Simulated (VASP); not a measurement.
# ZnSe (F-43m) in VASP: single point with LDA

Aim: the single point of ZnSe with LDA.

All numbers are computed with VASP 6.6.1; they aren't measurements. Logs are shortened: lines on timing, memory, paths and dates and some standing lists are left out, and cuts for length are marked.

## Step 1: The cell of the first run

It takes space group F-43m (No. 216, cubic). Conventional cell: a = 5.567 Å, b = 5.567 Å, c = 5.567 Å, α = 90.00°, β = 90.00°, γ = 90.00°. Within 3.2 Å of Zn (site symmetry -43m) lie 4 Se at 2.41 Å. Within 3.2 Å of Se (site symmetry -43m) lie 4 Zn at 2.41 Å.

## Step 2: Single point, LDA

The input, INCAR:

```
  PREC = Accurate
  ENCUT = 500
  EDIFF = 1E-6
  ISMEAR = 0
  SIGMA = 0.02
  LREAL = False
  LASPH = True
  NELM = 120
  ALGO = Normal
  ISIF = 2
  LWAVE = False
  LCHARG = False
  NBANDS = 16
  GGA_COMPAT = False
```

The input, KPOINTS:

```
regular mesh
0
Gamma
  8 8 8
```

The input, POSCAR:

```
ZnSe
1.0
    0.0000000000      2.7835739637      2.7835739637
    2.7835739637      0.0000000000      2.7835739637
    2.7835739637      2.7835739637      0.0000000000
Zn Se
1 1
Direct
    0.0000000000      0.0000000000      0.0000000000
    0.2500000000      0.2500000000      0.2500000000
```

Potentials or basis: VASP PAW LDA potentials, release 64 (Zn, Se).

The run is started by

```bash
cat potpaw_LDA.64/Zn/POTCAR potpaw_LDA.64/Se/POTCAR > POTCAR
mpirun -np 1 vasp_std > vasp.out
```

OUTCAR:

```text
PREC = Accurate
   ENCUT = 500
   EDIFF = 1E-6
   ISMEAR = 0
   LREAL = False
   LASPH = True
   NELM = 120
   ISIF = 2

 ion  position               nearest neighbor table
   1  0.000  0.000  0.000-   2 2.41   2 2.41   2 2.41   2 2.41
   2  0.250  0.250  0.250-   1 2.41   1 2.41   1 2.41   1 2.41

  LATTYP: Found a face centered cubic cell.
 ALAT       =     5.5671479274

  Lattice vectors:

 A1 = (   0.0000000000,   2.7835739637,   2.7835739637)
 A2 = (   2.7835739637,   0.0000000000,   2.7835739637)
 A3 = (   2.7835739637,   2.7835739637,   0.0000000000)

Analysis of symmetry for initial positions (statically):
=====================================================================
 Subroutine PRICEL returns:
 Original cell was already a primitive cell.

 Routine SETGRP: Setting up the symmetry group for a
 face centered cubic supercell.

 Subroutine GETGRP returns: Found 24 space group operations
 (whereof 24 operations were pure point group operations)
 out of a pool of 48 trial point group operations.

The static configuration has the point symmetry T_d .

Analysis of symmetry for dynamics (positions and initial velocities):
=====================================================================
 Subroutine PRICEL returns:
 Original cell was already a primitive cell.

 Routine SETGRP: Setting up the symmetry group for a
 face centered cubic supercell.

 Subroutine GETGRP returns: Found 24 space group operations
 (whereof 24 operations were pure point group operations)
 out of a pool of 48 trial point group operations.

The dynamic configuration has the point symmetry T_d .

 Subroutine INISYM returns: Found 24 space group operations
 (whereof 24 operations are pure point group operations),
 and found     1 'primitive' translations

----------------------------------------------------------------------------------------

                                     Primitive cell

  volume of cell :      43.1358

  direct lattice vectors                    reciprocal lattice vectors
     0.000000000  2.783573964  2.783573964    -0.179625189  0.179625189  0.179625189
     2.783573964  0.000000000  2.783573964     0.179625189 -0.179625189  0.179625189
     2.783573964  2.783573964  0.000000000     0.179625189  0.179625189 -0.179625189

  length of vectors
     3.936568051  3.936568051  3.936568051     0.311119954  0.311119954  0.311119954

  position of ions in fractional coordinates (direct lattice)
     0.000000000  0.000000000  0.000000000
     0.250000000  0.250000000  0.250000000

  ion indices of the primitive-cell ions
   primitive index   ion index
                 1           1
                 2           2

----------------------------------------------------------------------------------------

 KPOINTS: regular mesh

Automatic generation of k-mesh.
 Grid dimensions read from file:
 generate k-points for:    8    8    8

 Generating k-lattice:

  Cartesian coordinates                     Fractional coordinates (reciprocal lattice)
    -0.022453149  0.022453149  0.022453149     0.125000000  0.000000000  0.000000000
     0.022453149 -0.022453149  0.022453149     0.000000000  0.125000000  0.000000000
     0.022453149  0.022453149 -0.022453149     0.000000000  0.000000000  0.125000000

  Length of vectors
     0.038889994  0.038889994  0.038889994

  Shift w.r.t. Gamma in fractional coordinates (k-lattice)
     0.000000000  0.000000000  0.000000000

 Subroutine IBZKPT returns following result:
 ===========================================

 Found     29 irreducible k-points:

 Following reciprocal coordinates:
            Coordinates               Weight
  0.000000  0.000000  0.000000      1.000000
  0.125000  0.000000  0.000000      8.000000
  0.250000  0.000000  0.000000      8.000000
  0.375000  0.000000  0.000000      8.000000
  0.500000  0.000000  0.000000      4.000000
  0.125000  0.125000  0.000000      6.000000
[... 16 lines left out ...]
  0.500000  0.250000  0.125000     48.000000
 -0.375000  0.250000  0.125000     24.000000
 [... further k-points ...]
   k-points           NKPTS =     29   k-points in BZ     NKDIM =     29   number of bands    NBANDS=     16
   number of dos      NEDOS =    301   number of ions     NIONS =      2
   total plane-waves  NPLWV =  27000
   dimension x,y,z NGX =    30 NGY =   30 NGZ =   30
   dimension x,y,z NGXF=    60 NGYF=   60 NGZF=   60
   ions per type =               1   1
   NGX,Y,Z   is equivalent  to a cutoff of  12.67, 12.67, 12.67 a.u.
   NGXF,Y,Z  is equivalent  to a cutoff of  25.34, 25.34, 25.34 a.u.
 SYSTEM =  unknown system
   PREC   = accura    normal or accurate (medium, high low for compatibility)
   ISTART =      0    job   : 0-new  1-cont  2-samecut
   ICHARG =      2    charge: 1-file 2-atom 10-const
   ISPIN  =      1    spin polarized calculation?
   LNONCOLLINEAR =      F non collinear calculations
   LSORBIT =      F    spin-orbit coupling
   LASPH  =      T    aspherical Exc in radial PAW
   ENCUT  =  500.0 eV  36.75 Ry    6.06 a.u.   7.18  7.18  7.18*2*pi/ulx,y,z
   NELM   =    120;   NELMIN=  2; NELMDL= -5     # of ELM steps
   EDIFF  = 0.1E-05   stopping-criterion for ELM
   LREAL  =      F    real-space projection
   EDIFFG = 0.1E-04   stopping-criterion for IOM
   NSW    =      0    number of steps for IOM
   IBRION =     -1    ionic relax: 0-MD 1-quasi-New 2-CG
   NFREE  =      0    steps in history (QN), initial steepest desc. (CG)
   ISIF   =      2    stress and relaxation
   ISYM   =      2    0-nonsym 1-usesym 2-fastsym
   POTIM  = 0.5000    time-step for ionic-motion
   TEBEG  =    0.0;   TEEND  =   0.0 temperature during run
   PSTRESS=    0.0 pullay stress
   NELECT =      18.0000    total number of electrons
   NUPDOWN=      -1.0000    fix difference up-down
   EMIN   =  10.00;   EMAX   =-10.00  energy-range for DOS
   EFERMI =   0.00;   METHOD = LEGACY
   ISMEAR =     0;   SIGMA  =   0.02  broadening in eV -4-tet -1-fermi 0-gaus
   EFERMI_NEDOS =   21; number of points for ismear=-14 and -15
   IALGO  =     38    algorithm
   IMIX   =      4    mixing-type and parameters
     AMIX     =   0.40;   BMIX     =  1.00
     AMIX_MAG =   1.60;   BMIX_MAG =  1.00
  volume/ion in A,a.u.               =      21.57       145.55
  Fermi-wavevector in a.u.,A,eV,Ry     =   1.223356  2.311808 20.362482  1.496600
  Thomas-Fermi vector in A             =   2.358470
   LORBIT       =      0    0 simple, 1 ext, 2 COOP (PROOUT), +10 PAW based schemes
   GGA     = CA    functional components
   LHFCALC =     F    Hartree Fock is set to
   AEXX    =    0.0000 exact exchange contribution
   IVDW    =     0    specifies the selected vdW correction
   LEPSILON=     F    determine dielectric tensor
   LRPA    =     F    only Hartree local field effects (RPA)
 non-spin polarized calculation
 Gauss-broadening in eV      SIGMA  =   0.02
  energy-cutoff  :      500.00
  volume of cell :       43.14
 maximum number of plane-waves:      1108
 NGX is ok and might be reduce to    30

 number of electron      17.9999987 magnetization

 Free energy of the ion-electron system (eV)
  ---------------------------------------------------
  ext. energy  EPLUGINS =         0.00000000
  ---------------------------------------------------
  free energy    TOTEN  =        -7.37164731 eV

  energy without entropy =       -7.37164731  energy(sigma->0) =       -7.37164731

 E-fermi :   2.1103     XC(G=0):  -9.9389

 val. band max:        1.9939253815   @ k =   0.0000   0.0000   0.0000
 cond. band min:       3.2845374789   @ k =   0.0000   0.0000   0.0000
 fundamental gap:      1.2906120974
 Fermi energy:         2.1102802423

 k-point     1 :       0.0000    0.0000    0.0000
  band No.  band energies     occupation
      1     -11.6543      2.00000
      2      -4.8928      2.00000
      3      -4.8928      2.00000
      4      -4.8928      2.00000
      5      -4.4840      2.00000
      6      -4.4840      2.00000
[... 8 lines left out ...]
     15      13.5851      0.00000
     16      13.5851      0.00000

 k-point     2 :       0.1250    0.0000    0.0000
  band No.  band energies     occupation
      1     -11.5423      2.00000
      2      -4.8889      2.00000
      3      -4.8752      2.00000
      4      -4.8752      2.00000
      5      -4.4857      2.00000
      6      -4.4857      2.00000
[... 8 lines left out ...]
     15      12.6958      0.00000
     16      12.7411      0.00000

 k-point     3 :       0.2500    0.0000    0.0000
  band No.  band energies     occupation
      1     -11.2495      2.00000
      2      -4.8385      2.00000
      3      -4.8367      2.00000
      4      -4.8367      2.00000
      5      -4.4843      2.00000
      6      -4.4843      2.00000
[... 8 lines left out ...]
     15      12.4444      0.00000
     16      12.5654      0.00000

 k-point     4 :       0.3750    0.0000    0.0000
  band No.  band energies     occupation
      1     -10.9170      2.00000
      2      -4.8063      2.00000
      3      -4.8063      2.00000
      4      -4.6338      2.00000
      5      -4.4721      2.00000
      6      -4.4721      2.00000
[... 8 lines left out ...]
     15      13.6284      0.00000
     16      13.6284      0.00000
[... 324 lines left out ...]
 k-point    22 :       0.3750    0.2500    0.1250
  band No.  band energies     occupation
      1     -11.0194      2.00000
      2      -4.8596      2.00000
      3      -4.7815      2.00000
      4      -4.7550      2.00000
      5      -4.5017      2.00000
      6      -4.4560      2.00000
[... 8 lines left out ...]
     15      14.3668      0.00000
     16      15.5460      0.00000

 k-point    23 :       0.5000    0.2500    0.1250
  band No.  band energies     occupation
      1     -10.7408      2.00000
      2      -4.7937      2.00000
      3      -4.7554      2.00000
      4      -4.6217      2.00000
      5      -4.4714      2.00000
      6      -4.4147      2.00000
[... 8 lines left out ...]
     15      14.6852      0.00000
     16      15.7716      0.00000

 k-point    24 :      -0.3750    0.2500    0.1250
  band No.  band energies     occupation
      1     -10.6158      2.00000
      2      -4.7837      2.00000
      3      -4.7385      2.00000
      4      -4.5249      2.00000
      5      -4.4768      2.00000
      6      -4.2447      2.00000
[... 8 lines left out ...]
     15      14.7931      0.00000
     16      15.6742      0.00000

 [... further k-points ...]

------------------------ aborting loop because EDIFF is reached ----------------------------------------

  FORCE on cell =-STRESS in cart. coord.  units (eV):
  Direction    XX          YY          ZZ          XY          YZ          ZX
  --------------------------------------------------------------------------------------
  -------------------------------------------------------------------------------------
  Total        0.1019267      0.1019267      0.1019267      0.0000000      0.0000000     -0.0000000
  in kB        3.7858226      3.7858226      3.7858226      0.0000000      0.0000000     -0.0000000
  external PRESSURE =       3.7858226 kB  Pullay stress =       0.0000000 kB

 VOLUME and BASIS-vectors are now :
 -----------------------------------------------------------------------------
  energy-cutoff  :      500.00
  volume of cell :       43.14
      direct lattice vectors                 reciprocal lattice vectors
     0.000000000  2.783573964  2.783573964    -0.179625189  0.179625189  0.179625189
     2.783573964  0.000000000  2.783573964     0.179625189 -0.179625189  0.179625189
     2.783573964  2.783573964  0.000000000     0.179625189  0.179625189 -0.179625189

 POSITION                                       TOTAL-FORCE (eV/Angst)
 -----------------------------------------------------------------------------------
      0.00000      0.00000      0.00000        -0.000000     -0.000000     -0.000000
      1.39179      1.39179      1.39179         0.000000      0.000000      0.000000
 -----------------------------------------------------------------------------------
    total drift:                               -0.000000     -0.000000      0.000000

  FREE ENERGIE OF THE ION-ELECTRON SYSTEM (eV)
  ---------------------------------------------------
  free  energy   TOTEN  =        -7.3716473056 eV

  energy  without entropy=       -7.3716473056  energy(sigma->0) =       -7.37164731
```

It took 18 s on 1 thread of Intel Xeon 8481C, shared host; peak memory 0.16 GiB.

Results:

| Quantity | Value |
| --- | --- |
| Free energy | -7.3716 eV |
| Pressure | 0.4 GPa |
| Band gap on the k mesh | 1.29 eV |
